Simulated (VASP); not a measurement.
# MgTi6O16 (a cell with a defect) in VASP: notebook

MgTi6O16 (a cell with a defect) is run at these levels: PBE0; tasks: single point.

Everything below comes from runs of VASP 6.6.1. Logs are shortened: lines on timing, memory, paths and dates and some standing lists are left out, and cuts for length are marked.

**1. The cell of the first run**

The cell holds a defect, 23 atoms: a = 6.567 Å, b = 6.567 Å, c = 5.927 Å, α = 90.00°, β = 90.00°, γ = 90.00°.

**2. Single point, PBE0**

POSCAR

```
MgTi6O16
1.0
    4.6435389800      4.6435389800      0.0000000000
   -4.6435389800      4.6435389800      0.0000000000
    0.0000000000      0.0000000000      5.9273749100
Ti O Mg
6 16 1
Direct
    0.0328750300      0.4875173300     -0.0289449800
    0.4915200500      0.0312096600     -0.0137452300
   -0.0092954400     -0.0383479000      0.2101424800
   -0.0358230900      0.5100534400      0.4570065900
    0.4948559400      0.0118997300      0.4774201400
   -0.0041203400      0.0339779200      0.7116519400
    0.1767899800      0.5162488200      0.2618331900
    0.6985987300     -0.0389060300      0.2594266200
    0.0080161500      0.1896445400      0.0386455300
    0.5009014000      0.7330419100     -0.1261398900
    0.0092784500      0.7915724900     -0.0199190900
    0.4830589700      0.2871311200      0.0288221500
    0.2930500600     -0.0357371200      0.2668743900
    0.7859718000      0.5273776900      0.2495577600
    0.2078065900      0.4747168400      0.7523953300
    0.7182174400      0.0437787400      0.7937698400
   -0.0151114100      0.2045612300      0.4797161200
    0.5158228200      0.7427228600      0.6283168900
   -0.0118384700      0.8084401800      0.5264586800
    0.5169784000      0.2703784100      0.5028919800
    0.2844333500      0.0373208500      0.7588224200
    0.8189033000      0.4744040000      0.7679665400
    0.5157669100      0.4538263500      0.7585629400
```

INCAR.step1

```
ALGO = Normal ; EDIFF = 1E-5
ENCUT = 520 ; GGA = PE
GGA_COMPAT = F ; ISIF = 2
ISMEAR = -1 ; LASPH = T
LCHARG = F ; LREAL = F
LWAVE = T ; NBANDS = 102
NELECT = 174.0 ; NELM = 120
PREC = Accurate ; SIGMA = 0.01
```

INCAR.step2

```
AEXX = 0.25 ; ALGO = Normal
EDIFF = 1E-6 ; ENCUT = 520
GGA = PE ; GGA_COMPAT = F
ISIF = 2 ; ISMEAR = -1
ISTART = 1 ; LASPH = T
LCHARG = F ; LHFCALC = T
LREAL = F ; LWAVE = F
NBANDS = 102 ; NELECT = 174.0
NELM = 120 ; PREC = Accurate
PRECFOCK = Fast ; SIGMA = 0.01
```

KPOINTS

```
k-points
0
Gamma
  1 1 1
```

Potentials or basis: VASP PAW PBE potentials, release 64 (Ti_sv, O, Mg).

On the command line:

```
$ cat potpaw_PBE.64/Ti_sv/POTCAR potpaw_PBE.64/O/POTCAR potpaw_PBE.64/Mg/POTCAR > POTCAR
$ cp INCAR.step1 INCAR
$ mpirun -np 1 vasp_gam > vasp.out
$ cp INCAR.step2 INCAR
$ mpirun -np 1 vasp_gam > vasp.out
```

OUTCAR:

```text
AEXX = 0.25
   EDIFF = 1E-6
   ENCUT = 520
   GGA = PE
   ISIF = 2
   ISMEAR = -1
   ISTART = 1
   LASPH = T
   LHFCALC = T
   LREAL = F
   NELECT = 174.0
   NELM = 120
   PREC = Accurate
   PRECFOCK = Fast

 ion  position               nearest neighbor table
   1  0.033  0.488  0.971-  15 1.73  22 1.85   7 1.97   9 2.00  11 2.00  14 2.33   4 2.92
   2  0.492  0.031  0.986-  12 1.70  16 1.88  21 1.92  10 2.07  13 2.16   8 2.16   5 2.91  23 3.09

   3  0.991  0.962  0.210-  11 1.77   9 1.81   8 1.94  13 2.01  19 2.13  17 2.26
   4  0.964  0.510  0.457-  14 1.70   7 1.81  19 2.01  17 2.02  22 2.09  15 2.38   1 2.92
   5  0.495  0.012  0.477-  20 1.71  13 1.85   8 1.89  18 1.99  21 2.17  16 2.39   2 2.91
   6  0.996  0.034  0.712-  17 1.77  19 1.84  16 1.89  21 1.92   9 2.19  11 2.25
   7  0.177  0.516  0.262-   4 1.81   1 1.97
   8  0.699  0.961  0.259-   5 1.89   3 1.94   2 2.16
   9  0.008  0.190  0.039-   3 1.81   1 2.00   6 2.19
  10  0.501  0.733  0.874-  18 1.46  23 1.96   2 2.07
  11  0.009  0.792  0.980-   3 1.77   1 2.00   6 2.25
  12  0.483  0.287  0.029-   2 1.70  23 1.95
  13  0.293  0.964  0.267-   5 1.85   3 2.01   2 2.16
  14  0.786  0.527  0.250-   4 1.70   1 2.33
  15  0.208  0.475  0.752-   1 1.73  23 2.03   4 2.38
  16  0.718  0.044  0.794-   2 1.88   6 1.89   5 2.39
  17  0.985  0.205  0.480-   6 1.77   4 2.02   3 2.26
  18  0.516  0.743  0.628-  10 1.46   5 1.99  23 2.05
  19  0.988  0.808  0.526-   6 1.84   4 2.01   3 2.13
  20  0.517  0.270  0.503-   5 1.71  23 1.94
  21  0.284  0.037  0.759-   2 1.92   6 1.92   5 2.17
  22  0.819  0.474  0.768-   1 1.85  23 2.00   4 2.09
  23  0.516  0.454  0.759-  20 1.94  12 1.95  10 1.96  22 2.00  15 2.03  18 2.05   2 3.09

  LATTYP: Found a simple tetragonal cell.
 ALAT       =     6.5669558029
 C/A-ratio  =     0.9026061828

  Lattice vectors:

 A1 = (   4.6435389800,   4.6435389800,   0.0000000000)
 A2 = (  -4.6435389800,   4.6435389800,   0.0000000000)
 A3 = (   0.0000000000,   0.0000000000,   5.9273749100)

Analysis of symmetry for initial positions (statically):
=====================================================================
 Subroutine PRICEL returns:
 Original cell was already a primitive cell.

 Routine SETGRP: Setting up the symmetry group for a
 simple tetragonal supercell.

 Subroutine GETGRP returns: Found  1 space group operations
 (whereof  1 operations were pure point group operations)
 out of a pool of 16 trial point group operations.

The static configuration has the point symmetry C_1 .

Analysis of symmetry for dynamics (positions and initial velocities):
=====================================================================
 Subroutine PRICEL returns:
 Original cell was already a primitive cell.

 Routine SETGRP: Setting up the symmetry group for a
 simple tetragonal supercell.

 Subroutine GETGRP returns: Found  1 space group operations
 (whereof  1 operations were pure point group operations)
 out of a pool of 16 trial point group operations.

The dynamic configuration has the point symmetry C_1 .

 Subroutine INISYM returns: Found  1 space group operations
 (whereof  1 operations are pure point group operations),
 and found     1 'primitive' translations

----------------------------------------------------------------------------------------

                                     Primitive cell

  volume of cell :     255.6175

  direct lattice vectors                    reciprocal lattice vectors
     4.643538980  4.643538980  0.000000000     0.107676495  0.107676495  0.000000000
    -4.643538980  4.643538980  0.000000000    -0.107676495  0.107676495  0.000000000
     0.000000000  0.000000000  5.927374910     0.000000000  0.000000000  0.168708748

  length of vectors
     6.566955803  6.566955803  5.927374910     0.152277559  0.152277559  0.168708748

  position of ions in fractional coordinates (direct lattice)
     0.032875030  0.487517330  0.971055020
     0.491520050  0.031209660  0.986254770
     0.990704560  0.961652100  0.210142480
     0.964176910  0.510053440  0.457006590
     0.494855940  0.011899730  0.477420140
     0.995879660  0.033977920  0.711651940
[... 15 lines left out ...]
     0.818903300  0.474404000  0.767966540
     0.515766910  0.453826350  0.758562940

  ion indices of the primitive-cell ions
   primitive index   ion index
                 1           1
                 2           2
                 3           3
                 4           4
                 5           5
                 6           6
[... 15 lines left out ...]
                22          22
                23          23

----------------------------------------------------------------------------------------

 KPOINTS: k-points

Automatic generation of k-mesh.
 Grid dimensions read from file:
 generate k-points for:    1    1    1

 Generating k-lattice:

  Cartesian coordinates                     Fractional coordinates (reciprocal lattice)
     0.107676495  0.107676495  0.000000000     1.000000000  0.000000000  0.000000000
    -0.107676495  0.107676495  0.000000000     0.000000000  1.000000000  0.000000000
     0.000000000  0.000000000  0.168708748     0.000000000  0.000000000  1.000000000

  Length of vectors
     0.152277559  0.152277559  0.168708748

  Shift w.r.t. Gamma in fractional coordinates (k-lattice)
     0.000000000  0.000000000  0.000000000

 Subroutine IBZKPT returns following result:
 ===========================================

 Found      1 irreducible k-points:

 Following reciprocal coordinates:
            Coordinates               Weight
  0.000000  0.000000  0.000000      1.000000
   k-points           NKPTS =      1   k-points in BZ     NKDIM =      1   number of bands    NBANDS=    102
   number of dos      NEDOS =    301   number of ions     NIONS =     23
   total plane-waves  NPLWV = 120000
   dimension x,y,z NGX =    50 NGY =   50 NGZ =   48
   dimension x,y,z NGXF=   100 NGYF=  100 NGZF=   96
   ions per type =               6  16   1
   NGX,Y,Z   is equivalent  to a cutoff of  12.66, 12.66, 13.46 a.u.
   NGXF,Y,Z  is equivalent  to a cutoff of  25.32, 25.32, 26.93 a.u.
 SYSTEM =  unknown system
   PREC   = accura    normal or accurate (medium, high low for compatibility)
   ISTART =      1    job   : 0-new  1-cont  2-samecut
   ICHARG =      0    charge: 1-file 2-atom 10-const
   ISPIN  =      1    spin polarized calculation?
   LNONCOLLINEAR =      F non collinear calculations
   LSORBIT =      F    spin-orbit coupling
   LASPH  =      T    aspherical Exc in radial PAW
   ENCUT  =  520.0 eV  38.22 Ry    6.18 a.u.  12.21 12.21 11.02*2*pi/ulx,y,z
   NELM   =    120;   NELMIN=  2; NELMDL=  0     # of ELM steps
   EDIFF  = 0.1E-05   stopping-criterion for ELM
   LREAL  =      F    real-space projection
   EDIFFG = 0.1E-04   stopping-criterion for IOM
   NSW    =      0    number of steps for IOM
   IBRION =     -1    ionic relax: 0-MD 1-quasi-New 2-CG
   NFREE  =      0    steps in history (QN), initial steepest desc. (CG)
   ISIF   =      2    stress and relaxation
   ISYM   =      3    0-nonsym 1-usesym 2-fastsym
   POTIM  = 0.5000    time-step for ionic-motion
   TEBEG  =    0.0;   TEEND  =   0.0 temperature during run
   PSTRESS=    0.0 pullay stress
   NELECT =     174.0000    total number of electrons
   NUPDOWN=      -1.0000    fix difference up-down
   EMIN   =  10.00;   EMAX   =-10.00  energy-range for DOS
   EFERMI =   0.00;   METHOD = LEGACY
   ISMEAR =    -1;   SIGMA  =   0.01  broadening in eV -4-tet -1-fermi 0-gaus
   EFERMI_NEDOS =   21; number of points for ismear=-14 and -15
   IALGO  =     38    algorithm
   IMIX   =      1    mixing-type and parameters
     AMIX     =   0.40;   BMIX     =  1.00
     AMIX_MAG =   1.60;   BMIX_MAG =  1.00
  volume/ion in A,a.u.               =      11.11        75.00
  Fermi-wavevector in a.u.,A,eV,Ry     =   1.440106  2.721405 28.217185  2.073905
  Thomas-Fermi vector in A             =   2.558887
   LORBIT       =      0    0 simple, 1 ext, 2 COOP (PROOUT), +10 PAW based schemes
   GGA     = PE    functional components
   LHFCALC =     T    Hartree Fock is set to
   PRECFOCK=fast      Normal, Fast or Accurate (Low or Medium for compatibility)
   ENCUT4O =  -1.0   cutoff for four orbital integrals eV
   NKREDX  =     1    reduce k-point grid by
   NKREDY  =     1    reduce k-point grid by
   NKREDZ  =     1    reduce k-point grid by
   AEXX    =    0.2500 exact exchange contribution
   HFSCREEN=    0.0000 screening length (either q_TF or 0.3 A-1)
   HFSCREENC=   0.0000 screening length for correlation (either q_TF or 0.3 A-1)
   ENCUTFOCK=  -1.0 apply spherical cutoff to Coloumb kernel
   IVDW    =     0    specifies the selected vdW correction
   LEPSILON=     F    determine dielectric tensor
   LRPA    =     F    only Hartree local field effects (RPA)
 non-spin polarized calculation
  energy-cutoff  :      520.00
  volume of cell :      255.62
 maximum number of plane-waves:      3432
 NGX is ok and might be reduce to    50
  NGX = 28; NGY = 28; NGZ = 24

 number of electron     173.9999992 magnetization

 Free energy of the ion-electron system (eV)
  ---------------------------------------------------
  ext. energy  EPLUGINS =         0.00000000
  ---------------------------------------------------
  free energy    TOTEN  =      -230.56212597 eV

  energy without entropy =     -230.56212597  energy(sigma->0) =     -230.56212597

 E-fermi :   2.6609     XC(G=0):  -8.5462

 val. band max:        2.2741624104   @ k =   0.0000   0.0000   0.0000
 cond. band min:       6.8563806847   @ k =   0.0000   0.0000   0.0000
 fundamental gap:      4.5822182743
 Fermi energy:         2.6609158675

 k-point     1 :       0.0000    0.0000    0.0000
  band No.  band energies     occupation
      1     -59.3527      2.00000
      2     -59.0197      2.00000
      3     -58.4904      2.00000
      4     -58.4234      2.00000
      5     -58.4228      2.00000
      6     -58.0430      2.00000
[... 91 lines left out ...]
     98       8.4663      0.00000
     99       8.4721      0.00000
 [bands above 99 left out]

------------------------ aborting loop because EDIFF is reached ----------------------------------------

  FORCE on cell =-STRESS in cart. coord.  units (eV):
  Direction    XX          YY          ZZ          XY          YZ          ZX
  --------------------------------------------------------------------------------------
  -------------------------------------------------------------------------------------
  Total       39.5576690     40.1471123     37.0323366     -3.8722511      0.9494695      1.1112331
  in kB      247.9423372    251.6368909    232.1138810    -24.2707672      5.9511518      6.9650647
  external PRESSURE =     243.8977031 kB  Pullay stress =       0.0000000 kB

 VOLUME and BASIS-vectors are now :
 -----------------------------------------------------------------------------
  energy-cutoff  :      520.00
  volume of cell :      255.62
      direct lattice vectors                 reciprocal lattice vectors
     4.643538980  4.643538980  0.000000000     0.107676495  0.107676495  0.000000000
    -4.643538980  4.643538980  0.000000000    -0.107676495  0.107676495  0.000000000
     0.000000000  0.000000000  5.927374910     0.000000000  0.000000000  0.168708748

 POSITION                                       TOTAL-FORCE (eV/Angst)
 -----------------------------------------------------------------------------------
     -2.11115      2.41646      5.75581         0.044116      0.069913     -0.121997
      2.13747      2.42732      5.84590        -0.327369      0.400300     -0.070773
      0.13491      9.06584      1.24559        -0.063700      0.105002     -0.132310
      2.10874      6.84565      2.70885         0.003853     -0.096053     -0.189469
      2.24263      2.35314      2.82985        -0.274734      0.337335      0.204355
      4.46663      4.78218      4.21823        -0.043158     -0.076181     -0.073647
[... 15 lines left out ...]
      1.59970      6.00552      4.55203         0.245526      0.281343     -0.070509
      0.28762      4.50234      4.49629        -0.063059      0.058647     -0.007021
 -----------------------------------------------------------------------------------
    total drift:                               -0.000640     -0.000821     -0.010922

  FREE ENERGIE OF THE ION-ELECTRON SYSTEM (eV)
  ---------------------------------------------------
  free  energy   TOTEN  =      -230.5621259683 eV

  energy  without entropy=     -230.5621259683  energy(sigma->0) =     -230.56212597
```

Wall time 3.5 min (1 thread of Intel Xeon (Emerald Rapids), shared host); peak memory 0.36 GiB.

Results:

```yaml
Free_energy: -230.5621 eV
Largest_force: 0.793 eV/Å
```

Forces in eV/Å, atoms in the order of the input:
```
Ti   0.044  0.070 -0.122
Ti  -0.327  0.400 -0.071
Ti  -0.064  0.105 -0.132
Ti   0.004 -0.096 -0.189
Ti  -0.275  0.337  0.204
Ti  -0.043 -0.076 -0.074
O   -0.435 -0.414 -0.070
O   -0.159  0.003 -0.051
O    0.225 -0.235 -0.046
O   -0.102  0.118 -0.276
O   -0.245  0.192  0.269
O    0.556 -0.513 -0.237
O   -0.003  0.175 -0.072
O    0.474  0.440  0.313
O   -0.331 -0.300  0.315
O    0.053 -0.057 -0.102
O    0.259 -0.222  0.245
O   -0.112  0.055  0.254
O   -0.218  0.232 -0.091
O    0.442 -0.547  0.052
O    0.074 -0.007 -0.042
O    0.246  0.281 -0.071
Mg  -0.063  0.059 -0.007
```

Levels at points of the mesh, in eV from the Fermi level:
| k point | band 84 | band 85 | band 86 | band 87 | band 88 | band 89 | band 90 | band 91 |
| --- | --- | --- | --- | --- | --- | --- | --- | --- |
| (0.00, 0.00, 0.00) | -1.31 | -1.13 | -0.83 | -0.39 | 4.20 | 4.33 | 4.50 | 4.74 |

Caveat: the k points lie up to 1.06 Å⁻¹ apart, too coarse for converged energies, forces and pressures; the cell carries a net charge on a neutralising background, which shifts energy and pressure; the cell is charged against a uniform background, so pressure and absolute levels hang on convention; the PAW data sets were made with another functional, which shifts forces and pressure a little.

**3. Single point, PBE0**

POSCAR

```
MgTi6O16
1.0
    4.6435389800      4.6435389800      0.0000000000
   -4.6435389800      4.6435389800      0.0000000000
    0.0000000000      0.0000000000      5.9273749100
Ti O Mg
6 16 1
Direct
    0.1290921400      0.4408362200     -0.0293140000
    0.4960758700      0.0485909900     -0.0245208800
   -0.0138535300     -0.0646740700      0.2136628800
   -0.0357231600      0.4971587800      0.5078518300
    0.4758066200     -0.0111844000      0.4683202300
   -0.0046967000      0.0309798500      0.7186640700
    0.1549043400      0.5432255900      0.2572569300
    0.6967607900     -0.0187228800      0.2596979400
    0.0270458500      0.1679521900      0.0345086100
    0.5331681900      0.7524439400     -0.0960119700
   -0.0222413900      0.7918615200     -0.0294370900
    0.3935463700      0.3008913500      0.0004009900
    0.2952721800     -0.0804973600      0.2519893200
    0.7334385700      0.5142473400      0.3612333000
    0.2330334900      0.5392560000      0.7066836000
    0.7097533600      0.0941340800      0.7928071200
    0.0128281000      0.2030671700      0.4831263400
    0.5738575300      0.7590219700      0.6647601300
   -0.0278512700      0.8099771400      0.5278190800
    0.4478516200      0.2436046200      0.4533893300
    0.2867807800      0.0052728000      0.7499193700
    0.8786454700      0.4547290000      0.8068288500
    0.4859731300      0.5040875800      0.5493188800
```

INCAR.step1

```
SYSTEM = MgTi6O16
  ALGO = Normal
  EDIFF = 1E-5
  ENCUT = 520
  GGA = PE
  GGA_COMPAT = .FALSE.
  ISIF = 2
  ISMEAR = -1
  LASPH = .TRUE.
  LCHARG = .FALSE.
  LREAL = .FALSE.
  LWAVE = .TRUE.
  NBANDS = 102
  NELECT = 174.0
  NELM = 120
  PREC = Accurate
  SIGMA = 0.01
```

INCAR.step2

```
SYSTEM = MgTi6O16
  AEXX = 0.25
  ALGO = Normal
  EDIFF = 1E-6
  ENCUT = 520
  GGA = PE
  GGA_COMPAT = .FALSE.
  ISIF = 2
  ISMEAR = -1
  ISTART = 1
  LASPH = .TRUE.
  LCHARG = .FALSE.
  LHFCALC = .TRUE.
  LREAL = .FALSE.
  LWAVE = .FALSE.
  NBANDS = 102
  NELECT = 174.0
  NELM = 120
  PREC = Accurate
  PRECFOCK = Fast
  SIGMA = 0.01
```

KPOINTS

```
k-points
0
G
  1 1 1
  0 0 0
```

Potentials or basis: VASP PAW PBE potentials, release 64 (Ti_sv, O, Mg).

On the command line:

```
$ cat potpaw_PBE.64/Ti_sv/POTCAR potpaw_PBE.64/O/POTCAR potpaw_PBE.64/Mg/POTCAR > POTCAR
$ cp INCAR.step1 INCAR
$ mpirun -np 1 vasp_gam > vasp.out
$ cp INCAR.step2 INCAR
$ mpirun -np 1 vasp_gam > vasp.out
```

Run time: 4.5 min. Hardware: 1 thread of Intel Xeon 8481C, shared host; peak memory 0.36 GiB.

The run converged. Its results:

```yaml
Free_energy: -228.9183 eV
Largest_force: 0.653 eV/Å
```

Forces on the atoms (eV/Å):
```
Ti   0.002  0.115 -0.029
Ti  -0.180  0.158 -0.236
Ti   0.085  0.007 -0.302
Ti  -0.275 -0.147  0.034
Ti  -0.429  0.288  0.050
Ti   0.037 -0.105  0.017
O   -0.072 -0.345 -0.219
O   -0.167 -0.127 -0.078
O    0.145 -0.111 -0.107
O   -0.187  0.218 -0.288
O   -0.299  0.409  0.390
O    0.294 -0.311 -0.075
O   -0.035  0.277  0.117
O    0.386  0.314  0.403
O   -0.014 -0.354  0.153
O    0.029 -0.285  0.062
O    0.125 -0.224  0.327
O   -0.209 -0.129  0.124
O   -0.189  0.280 -0.105
O    0.530 -0.370  0.098
O    0.002  0.077 -0.084
O    0.387  0.352 -0.259
Mg   0.036  0.012  0.007
```

Levels at points of the mesh, in eV from the Fermi level:
```
           k point  band 85  band 86  band 87  band 88  band 89  band 90
(0.00, 0.00, 0.00)    -0.92    -0.78    -0.31     4.43     4.55     4.74
```

Caveat: the k points lie up to 1.06 Å⁻¹ apart, too coarse for converged energies, forces and pressures; the cell carries a net charge on a neutralising background, which shifts energy and pressure; the cell is charged against a uniform background, so pressure and absolute levels hang on convention; the PAW data sets were made with another functional, which shifts forces and pressure a little.
